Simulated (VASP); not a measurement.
# BPt: electric field gradients with PBE

Crystal: BPt.

```xyz
2
Lattice="-1.6113 1.6113 2.2516 1.6113 -1.6113 2.2516 1.6113 1.6113 -2.2516" Properties=species:S:1:pos:R:3 pbc="T T T"
B     0.0000    0.0000    2.2516
Pt    0.0000    0.0000    0.0000
```

```
Program                : VASP 6.6.1
Task                   : electric field gradients
Functional             : PBE
Potentials or basis    : VASP PAW PBE potentials, release 64 (B, Pt)
Cutoff                 : 420 eV
k mesh                 : 12 × 12 × 12
Occupations            : fermi-dirac, width 0.05 eV
Spin                   : no spin polarisation
Dipole correction      : no
Further INCAR settings : ALGO = Normal; EDIFF = 1e-08; NBANDS = 14
```

The pressure is -0.8 GPa. The band gap on the k mesh is zero (an odd number of electrons rules out a gap without spin polarisation) and the largest electric field gradient by atom is B -1.5; Pt -32.7 V/Å².

Stress tensor (GPa, compression positive):
```
-1.65  0.00  0.00
 0.00 -1.65  0.00
 0.00  0.00  0.83
```

Levels at points of the mesh, in eV from the Fermi level:
| k point | band 3 | band 4 | band 5 | band 6 | band 7 | band 8 | band 9 | band 10 |
| --- | --- | --- | --- | --- | --- | --- | --- | --- |
| (0.00, 0.00, 0.00) | -4.25 | -4.14 | -3.63 | -3.59 | 2.15 | 2.17 | 2.17 | 11.17 |
| (0.50, 0.00, 0.00) | -5.95 | -5.94 | -2.35 | -2.31 | -0.65 | 7.35 | 7.37 | 7.55 |
| (0.50, 0.50, 0.00) | -4.47 | -2.74 | -1.82 | -1.78 | -0.34 | -0.27 | 1.29 | 6.78 |
| (0.50, 0.50, 0.50) | -4.38 | -2.70 | -1.80 | -1.80 | -0.40 | -0.40 | 1.45 | 6.61 |

Electric field gradients, principal values (V/Å²):
```csv
atom,least,middle,greatest (by size)
1 B,0.764,0.764,-1.528
2 Pt,16.344,16.345,-32.688
```

Run time: 21 s on 1 thread of Intel Xeon 8481C, with other jobs on the host, peak memory 0.17 GiB.

Caveat: without QUAD_EFG the Cq values of the log hold for a quadrupole moment of 1 mb, not for the nuclei; spin-orbit coupling is left out, which moves the levels of the heavy elements; an odd number of electrons without spin polarisation forces a metal; a magnetic or distorted state may lie lower.
